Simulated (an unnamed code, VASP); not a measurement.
One calculation of Ba2Al3C, two programs

File POSCAR:

```
Ba2Al3C
1.0
    6.2008950717      0.0000000000      0.0000000000
   -3.1004475359      5.3701326583      0.0000000000
    0.0000000000      0.0000000000      3.7758358937
Ba Al C
2 3 1
Direct
    0.3333333333      0.6666666667      0.0000000000
    0.6666666667      0.3333333333      0.0000000000
    0.5000000000      0.0000000000      0.5000000000
    0.5000000000      0.5000000000      0.5000000000
    0.0000000000      0.5000000000      0.5000000000
    0.0000000000      0.0000000000      0.0000000000
```

INCAR.step1

```
  PREC = Accurate
  ENCUT = 660
  ISMEAR = 0
  SIGMA = 0.1
  LREAL = False
  LASPH = True
  NELM = 200
  ISPIN = 2
  MAGMOM = 0 0 0 0 0 1
  NBANDS = 30
  GGA = PE
  ALGO = Normal
  EDIFF = 1E-5
  LWAVE = True
  LCHARG = False
  GGA_COMPAT = False
```

Contents of INCAR.step2:

```
  PREC = Accurate
  ENCUT = 660
  EDIFF = 1E-6
  ISMEAR = 0
  SIGMA = 0.1
  LREAL = False
  LASPH = True
  NELM = 200
  ALGO = Normal
  ISIF = 2
  LWAVE = False
  LCHARG = True
  ISPIN = 2
  MAGMOM = 0 0 0 0 0 1
  LORBIT = 11
  METAGGA = R2SCAN
  LMIXTAU = True
  LELF = True
  LVHAR = True
  NBANDS = 30
  ISTART = 1
  GGA_COMPAT = False
```

File KPOINTS:

```
Automatic mesh
0
Gamma
  3 3 6
```

Input for the unnamed code:

```yaml
crystal:
  lattice:
    - [6.2008950717, 0.0, 0.0]
    - [-3.1004475359, 5.3701326583, 0.0]
    - [0.0, 0.0, 3.7758358937]
  atoms:
    - { symbol: Ba, position: [0.3333333333, 0.6666666667, 0.0] }
    - { symbol: Ba, position: [0.6666666667, 0.3333333333, 0.0] }
    - { symbol: Al, position: [0.5, 0.0, 0.5] }
    - { symbol: Al, position: [0.5, 0.5, 0.5] }
    - { symbol: Al, position: [0.0, 0.5, 0.5] }
    - { symbol: C, position: [0.0, 0.0, 0.0], spin: 1.0 }
basis:
  ecutwfc: 500
kpoints:
  mp_grid: { grid: [3, 3, 6] }
hamiltonian:
  xc: r2scan
scf:
  occupations: { method: gaussian, width: 0.1 }
  lower_state_search: "off"
output:
  forces: true
  stress: true
  eigenvalues: true
  populations: true
magnetization:
  spin_polarized: true
```

Alike in both runs: task single point; functional r2SCAN; k mesh 3 × 3 × 6; occupations gaussian, width 0.1 eV; collinear spin.

|  | VASP | unnamed code |
| --- | --- | --- |
| version | VASP 6.6.1 | unnamed code |
| potentials or method | VASP PAW PBE potentials, release 64 (Ba_sv, Al, C) | scalar-relativistic, plane waves, PAW |
| plane-wave cutoff (eV) | 660 | 500 |
| valence electrons in the cell | 33 | 33 |

|  | VASP | unnamed code | unnamed code less VASP |
| --- | --- | --- | --- |
| gap on the k mesh at the Fermi level (eV) | none | none | - |
| net moment per atom (μB) | 0.00 | 0.00 | -0.001 |

VASP's potentials were made for PBE, not for r2SCAN. A gap of «none» marks a metal or a gap that the smearing closes. The functional is the same, so the differences come from potentials, cutoffs and numerics. The unnamed code's warnings: lower free energy seen, seeded moment not kept, stability check not made.

The k mesh is coarse, so the values compare programs but aren't converged. Neither program's run includes spin-orbit coupling.

Cost of the runs:

- unnamed code: 75 s of wall time on 1 thread of an Arm Neoverse V1, started by `dft run input.yaml --threads 1 --pin off --max-ram 2560MiB --backend cpu --events-out ev --progress --plain --runs-dir out`.

Each run was timed once on a host shared with other jobs, which can slow it. A run may also have computed things that aren't shown. The unnamed code was a development build. These times show the scale of the cost.
